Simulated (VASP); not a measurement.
# CoSi2 in VASP: single point with PBE

Aim: the single point of CoSi2 with PBE.

All numbers are computed with VASP 6.6.1; they aren't measurements. Logs are shortened: lines on timing, memory, paths and dates and some standing lists are left out, and cuts for length are marked.

### 1 The cell of the first run

The cell holds a slab with vacuum, 6 atoms: a = 3.617 Å, b = 3.617 Å, c = 26.364 Å, α = 90.00°, β = 90.00°, γ = 120.00°.

### 2 Single point, PBE

INCAR reads:

```
SYSTEM = CoSi2
  PREC = Accurate
  ENCUT = 520
  EDIFF = 1E-6
  ISMEAR = 1
  SIGMA = 0.1
  LREAL = .FALSE.
  LASPH = .TRUE.
  NELM = 120
  ALGO = Normal
  ISIF = 2
  LWAVE = .FALSE.
  LCHARG = .TRUE.
  LDIPOL = .TRUE.
  IDIPOL = 3
  DIPOL = 0.5 0.5 0.671
  GGA = PE
  LELF = .TRUE.
  LVHAR = .TRUE.
  LVACPOTAV = .TRUE.
  NBANDS = 26
  GGA_COMPAT = .FALSE.
  NELMDL = -8
```

KPOINTS reads:

```
Automatic mesh
0
G
  12 12 1
  0 0 0
```

POSCAR reads:

```
CoSi2
1.0
    3.6174700872      0.0000000000      0.0000000000
   -1.8087350436      3.1328209929      0.0000000000
    0.0000000000      0.0000000000     26.3640118183
Si Co
4 2
Direct
    1.0000000000      0.0000000000      0.5844296929
    0.3333333333      0.6666666667      0.6431017467
    0.6666666667      0.3333333333      0.6987093749
    1.0000000000      0.0000000000      0.7605401796
    0.6666666667      0.3333333333      0.6096172833
    0.3333333333      0.6666666667      0.7313695207
```

Potentials or basis: VASP PAW PBE potentials, release 64 (Si, Co).

On the command line:

```sh
cat potpaw_PBE.64/Si/POTCAR potpaw_PBE.64/Co/POTCAR > POTCAR
mpirun -np 1 vasp_std > vasp.out
```

OUTCAR:

```text
SYSTEM = CoSi2
   PREC = Accurate
   ENCUT = 520
   EDIFF = 1E-6
   ISMEAR = 1
   LREAL = .FALSE.
   LASPH = .TRUE.
   NELM = 120
   ISIF = 2
   GGA = PE
   NELMDL = -8

 ion  position               nearest neighbor table
   1  0.000  0.000  0.584-   5 2.19   5 2.19   5 2.19   2 2.60   2 2.60   2 2.60
   2  0.333  0.667  0.643-   5 2.27   5 2.27   5 2.27   6 2.33   3 2.55   3 2.55   3 2.55   1 2.60
                             1 2.60   1 2.60
   3  0.667  0.333  0.699-   6 2.26   6 2.26   6 2.26   5 2.35   2 2.55   2 2.55   2 2.55   4 2.65
                             4 2.65   4 2.65
   4  0.000  0.000  0.761-   6 2.23   6 2.23   6 2.23   3 2.65   3 2.65   3 2.65
   5  0.667  0.333  0.610-   1 2.19   1 2.19   1 2.19   2 2.27   2 2.27   2 2.27   3 2.35
   6  0.333  0.667  0.731-   4 2.23   4 2.23   4 2.23   3 2.26   3 2.26   3 2.26   2 2.33

  LATTYP: Found a hexagonal cell.
 ALAT       =     3.6174700872
 C/A-ratio  =     7.2879695430

  Lattice vectors:

 A1 = (   3.6174700872,   0.0000000000,   0.0000000000)
 A2 = (  -1.8087350436,   3.1328209929,   0.0000000000)
 A3 = (   0.0000000000,   0.0000000000,  26.3640118183)

Analysis of symmetry for initial positions (statically):
=====================================================================
 Subroutine PRICEL returns:
 Original cell was already a primitive cell.

 Routine SETGRP: Setting up the symmetry group for a
 hexagonal supercell.

 Subroutine GETGRP returns: Found  6 space group operations
 (whereof  6 operations were pure point group operations)
 out of a pool of 24 trial point group operations.

The static configuration has the point symmetry C_3v.

Analysis of symmetry for dynamics (positions and initial velocities):
=====================================================================
 Subroutine PRICEL returns:
 Original cell was already a primitive cell.

 Routine SETGRP: Setting up the symmetry group for a
 hexagonal supercell.

 Subroutine GETGRP returns: Found  6 space group operations
 (whereof  6 operations were pure point group operations)
 out of a pool of 24 trial point group operations.

The dynamic configuration has the point symmetry C_3v.

 Subroutine INISYM returns: Found  6 space group operations
 (whereof  6 operations are pure point group operations),
 and found     1 'primitive' translations

----------------------------------------------------------------------------------------

                                     Primitive cell

  volume of cell :     298.7803

  direct lattice vectors                    reciprocal lattice vectors
     3.617470087  0.000000000  0.000000000     0.276436287  0.159600565  0.000000000
    -1.808735044  3.132820993  0.000000000     0.000000000  0.319201130  0.000000000
     0.000000000  0.000000000 26.364011818     0.000000000  0.000000000  0.037930494

  length of vectors
     3.617470087  3.617470087 26.364011818     0.319201130  0.319201130  0.037930494

  position of ions in fractional coordinates (direct lattice)
     0.000000000  0.000000000  0.584429693
     0.333333333  0.666666667  0.643101747
     0.666666667  0.333333333  0.698709375
     0.000000000  0.000000000  0.760540180
     0.666666667  0.333333333  0.609617283
     0.333333333  0.666666667  0.731369521

  ion indices of the primitive-cell ions
   primitive index   ion index
                 1           1
                 2           2
                 3           3
                 4           4
                 5           5
                 6           6

----------------------------------------------------------------------------------------

 KPOINTS: Automatic mesh

Automatic generation of k-mesh.
 Grid dimensions read from file:
 generate k-points for:   12   12    1

 Generating k-lattice:

  Cartesian coordinates                     Fractional coordinates (reciprocal lattice)
     0.023036357  0.013300047  0.000000000     0.083333333  0.000000000  0.000000000
     0.000000000  0.026600094  0.000000000     0.000000000  0.083333333  0.000000000
     0.000000000  0.000000000  0.037930494     0.000000000  0.000000000  1.000000000

  Length of vectors
     0.026600094  0.026600094  0.037930494

  Shift w.r.t. Gamma in fractional coordinates (k-lattice)
     0.000000000  0.000000000  0.000000000

 Subroutine IBZKPT returns following result:
 ===========================================

 Found     19 irreducible k-points:

 Following reciprocal coordinates:
            Coordinates               Weight
  0.000000  0.000000  0.000000      1.000000
  0.083333  0.000000  0.000000      6.000000
  0.166667  0.000000  0.000000      6.000000
  0.250000  0.000000  0.000000      6.000000
  0.333333  0.000000  0.000000      6.000000
  0.416667  0.000000  0.000000      6.000000
[... 11 lines left out ...]
  0.333333  0.250000  0.000000     12.000000
  0.333333  0.333333  0.000000      2.000000
   k-points           NKPTS =     19   k-points in BZ     NKDIM =     19   number of bands    NBANDS=     26
   number of dos      NEDOS =    301   number of ions     NIONS =      6
   total plane-waves  NPLWV = 153664
   dimension x,y,z NGX =    28 NGY =   28 NGZ =  196
   dimension x,y,z NGXF=    56 NGYF=   56 NGZF=  392
   ions per type =               4   2
   NGX,Y,Z   is equivalent  to a cutoff of  12.87, 12.87, 12.36 a.u.
   NGXF,Y,Z  is equivalent  to a cutoff of  25.74, 25.74, 24.72 a.u.
 SYSTEM =  CoSi2
   PREC   = accura    normal or accurate (medium, high low for compatibility)
   ISTART =      0    job   : 0-new  1-cont  2-samecut
   ICHARG =      2    charge: 1-file 2-atom 10-const
   ISPIN  =      1    spin polarized calculation?
   LNONCOLLINEAR =      F non collinear calculations
   LSORBIT =      F    spin-orbit coupling
   LASPH  =      T    aspherical Exc in radial PAW
   ENCUT  =  520.0 eV  38.22 Ry    6.18 a.u.   6.73  6.73 49.02*2*pi/ulx,y,z
   NELM   =    120;   NELMIN=  2; NELMDL= -8     # of ELM steps
   EDIFF  = 0.1E-05   stopping-criterion for ELM
   LREAL  =      F    real-space projection
   EDIFFG = 0.1E-04   stopping-criterion for IOM
   NSW    =      0    number of steps for IOM
   IBRION =     -1    ionic relax: 0-MD 1-quasi-New 2-CG
   NFREE  =      0    steps in history (QN), initial steepest desc. (CG)
   ISIF   =      2    stress and relaxation
   ISYM   =      2    0-nonsym 1-usesym 2-fastsym
   POTIM  = 0.5000    time-step for ionic-motion
   TEBEG  =    0.0;   TEEND  =   0.0 temperature during run
   PSTRESS=    0.0 pullay stress
   NELECT =      34.0000    total number of electrons
   NUPDOWN=      -1.0000    fix difference up-down
   EMIN   =  10.00;   EMAX   =-10.00  energy-range for DOS
   EFERMI =   0.00;   METHOD = LEGACY
   ISMEAR =     1;   SIGMA  =   0.10  broadening in eV -4-tet -1-fermi 0-gaus
   EFERMI_NEDOS =   21; number of points for ismear=-14 and -15
   IALGO  =     38    algorithm
   IMIX   =      4    mixing-type and parameters
     AMIX     =   0.40;   BMIX     =  1.00
     AMIX_MAG =   1.60;   BMIX_MAG =  1.00
  volume/ion in A,a.u.               =      49.80       336.04
  Fermi-wavevector in a.u.,A,eV,Ry     =   0.793324  1.499165  8.562998  0.629363
  Thomas-Fermi vector in A             =   1.899237
   LORBIT       =      0    0 simple, 1 ext, 2 COOP (PROOUT), +10 PAW based schemes
   GGA     = PE    functional components
   LHFCALC =     F    Hartree Fock is set to
   AEXX    =    0.0000 exact exchange contribution
   IVDW    =     0    specifies the selected vdW correction
   LEPSILON=     F    determine dielectric tensor
   LRPA    =     F    only Hartree local field effects (RPA)
 non-spin polarized calculation
 Methfessel and Paxton  Order N= 1 SIGMA  =   0.10
  energy-cutoff  :      520.00
  volume of cell :      298.78
 maximum number of plane-waves:      8103
 NGX is ok and might be reduce to    28
   NGX = 13   NGY = 13   NGZ = 99

 dipolmoment           0.000000      0.000000      0.030268 electrons x Angstroem

 number of electron      34.0000005 magnetization

 dipolmoment           0.000000      0.000000     -0.014129 electrons x Angstroem

 Free energy of the ion-electron system (eV)
  ---------------------------------------------------
  ext. energy  EPLUGINS =         0.00000000
  ---------------------------------------------------
  free energy    TOTEN  =       -36.19686998 eV

  energy without entropy =      -36.19212663  energy(sigma->0) =      -36.19528886

 E-fermi :  -1.1628     XC(G=0):  -3.6367

 val. band max:       -1.1748621289   @ k =   0.1667   0.1667   0.0000
 cond. band min:      -1.1615276851   @ k =   0.1667   0.0000   0.0000
 fundamental gap:      0.0133344438
 Fermi energy:        -1.1628290720

 k-point     1 :       0.0000    0.0000    0.0000
  band No.  band energies     occupation
      1     -14.1046      2.00000
      2     -11.9665      2.00000
      3      -8.7654      2.00000
      4      -5.0461      2.00000
      5      -5.0461      2.00000
      6      -4.9526      2.00000
[... 18 lines left out ...]
     25       3.6255      0.00000
     26       3.6255      0.00000

 k-point     2 :       0.0833    0.0000    0.0000
  band No.  band energies     occupation
      1     -14.0025      2.00000
      2     -11.8632      2.00000
      3      -8.6991      2.00000
      4      -5.4415      2.00000
      5      -5.0301      2.00000
      6      -4.9362      2.00000
[... 18 lines left out ...]
     25       4.0323      0.00000
     26       4.0629      0.00000

 k-point     3 :       0.1667    0.0000    0.0000
  band No.  band energies     occupation
      1     -13.6984      2.00000
      2     -11.5566      2.00000
      3      -8.5142      2.00000
      4      -6.0640      2.00000
      5      -5.2843      2.00000
      6      -4.9797      2.00000
[... 427 lines left out ...]
 k-point    18 :       0.3333    0.2500    0.0000
  band No.  band energies     occupation
      1     -10.6244      2.00000
      2      -9.5943      2.00000
      3      -8.7825      2.00000
      4      -8.5379      2.00000
      5      -6.6191      2.00000
      6      -5.8888      2.00000
[... 18 lines left out ...]
     25       5.0579      0.00000
     26       5.9584      0.00000

 k-point    19 :       0.3333    0.3333    0.0000
  band No.  band energies     occupation
      1      -9.9046      2.00000
      2      -9.8433      2.00000
      3      -9.1888      2.00000
      4      -8.4150      2.00000
      5      -6.3580      2.00000
      6      -6.3145      2.00000
[... 18 lines left out ...]
     25       5.3334      0.00000
     26       6.4749      0.00000

------------------------ aborting loop because EDIFF is reached ----------------------------------------

  FORCE on cell =-STRESS in cart. coord.  units (eV):
  Direction    XX          YY          ZZ          XY          YZ          ZX
  --------------------------------------------------------------------------------------
  -------------------------------------------------------------------------------------
  Total        7.0854372      7.0854372      1.4063966     -0.0000000     -0.0000000     -0.0000000
  in kB       37.9948914     37.9948914      7.5416497     -0.0000000     -0.0000000     -0.0000000
  external PRESSURE =      27.8438108 kB  Pullay stress =       0.0000000 kB

 VOLUME and BASIS-vectors are now :
 -----------------------------------------------------------------------------
  energy-cutoff  :      520.00
  volume of cell :      298.78
      direct lattice vectors                 reciprocal lattice vectors
     3.617470087  0.000000000  0.000000000     0.276436287  0.159600565  0.000000000
    -1.808735044  3.132820993  0.000000000     0.000000000  0.319201130  0.000000000
     0.000000000  0.000000000 26.364011818     0.000000000  0.000000000  0.037930494

 POSITION                                       TOTAL-FORCE (eV/Angst)
 -----------------------------------------------------------------------------------
      0.00000      0.00000     15.40791         0.000000     -0.000000     -0.785775
     -0.00000      2.08855     16.95474        -0.000000     -0.000000      0.078124
      1.80874      1.04427     18.42078        -0.000000     -0.000000     -0.034943
      0.00000      0.00000     20.05089         0.000000     -0.000000      0.058833
      1.80874      1.04427     16.07196         0.000000      0.000000      0.473545
     -0.00000      2.08855     19.28183        -0.000000      0.000000      0.210216
 -----------------------------------------------------------------------------------
    total drift:                                0.000000     -0.000000     -0.000531

  FREE ENERGIE OF THE ION-ELECTRON SYSTEM (eV)
  ---------------------------------------------------
  free  energy   TOTEN  =       -36.1968699752 eV

  energy  without entropy=      -36.1921266328  energy(sigma->0) =      -36.19528886

 vacuum level on the upper side and lower side of the slab         3.692         3.917
```

Run time: 7.3 min. Hardware: 1 thread of Intel Xeon 8259CL, shared host; peak memory 0.44 GiB.

What came out:

```yaml
Free_energy: -36.1969 eV
Largest_force: 0.786 eV/Å
Band_gap_on_the_k_mesh: zero (bands 17 and 18 overlap by 2.54 eV)
```

Forces on the atoms (eV/Å):
```
Si   0.000  0.000 -0.786
Si   0.000  0.000  0.078
Si   0.000  0.000 -0.035
Si   0.000  0.000  0.059
Co   0.000  0.000  0.474
Co   0.000  0.000  0.210
```

Levels at points of the mesh, in eV from the Fermi level:
```csv
k point,band 15,band 16,band 17,band 18,band 19,band 20
"(0.00, 0.00, 0.00)",1.28,1.28,2.09,3.26,3.48,3.48
"(0.50, 0.00, 0.00)",-1.21,-1.17,-0.65,-0.45,1.21,1.91
```
